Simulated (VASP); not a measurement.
Input of a VASP 6.6.1 run:

The input INCAR:

```
SYSTEM = GaCu3As4
  PREC = Accurate
  ENCUT = 520
  EDIFF = 1E-6
  ISMEAR = 0
  SIGMA = 0.1
  LREAL = .FALSE.
  LASPH = .TRUE.
  NELM = 60
  ALGO = Normal
  ISIF = 2
  LWAVE = .FALSE.
  LCHARG = .FALSE.
  GGA = PE
  NBANDS = 43
```

Contents of KPOINTS:

```
regular mesh
0
G
  4 4 4
  0 0 0
```

POSCAR

```
GaCu3As4
1.0
    5.1765000000      0.0000000000      0.0000000000
    0.0000000000      5.1765000000      0.0000000000
    0.0000000000      0.0000000000      5.1765000000
Ga Cu As
1 3 4
Direct
    0.5000000000      0.5000000000      0.5000000000
    0.5000000000      0.0000000000      0.0000000000
    0.0000000000      0.5000000000      0.0000000000
    0.0000000000      0.0000000000      0.5000000000
    0.0000000000      0.5000000000      0.5000000000
    0.5000000000      0.0000000000      0.5000000000
    0.5000000000      0.5000000000      0.0000000000
    0.0000000000      0.0000000000      0.0000000000
```

Potentials or basis: VASP PAW PBE potentials, release 64 (Ga_d, Cu, As).

The run is started by

```sh
$ cat potpaw_PBE.64/Ga_d/POTCAR potpaw_PBE.64/Cu/POTCAR potpaw_PBE.64/As/POTCAR > POTCAR
$ mpirun -np 1 vasp_std > vasp.out
```

Question: Estimate the pressure.

Answer: -1.4 GPa.

Question: What does it give for the band gap on the k mesh?

Answer: Zero (bands 33 and 34 overlap by 3.66 eV).

The PBE single point behind this (8 atoms in its input) took 41 s (wall time) on one MPI rank of Intel Xeon 6975P-C (Granite Rapids). The host was shared with other jobs.
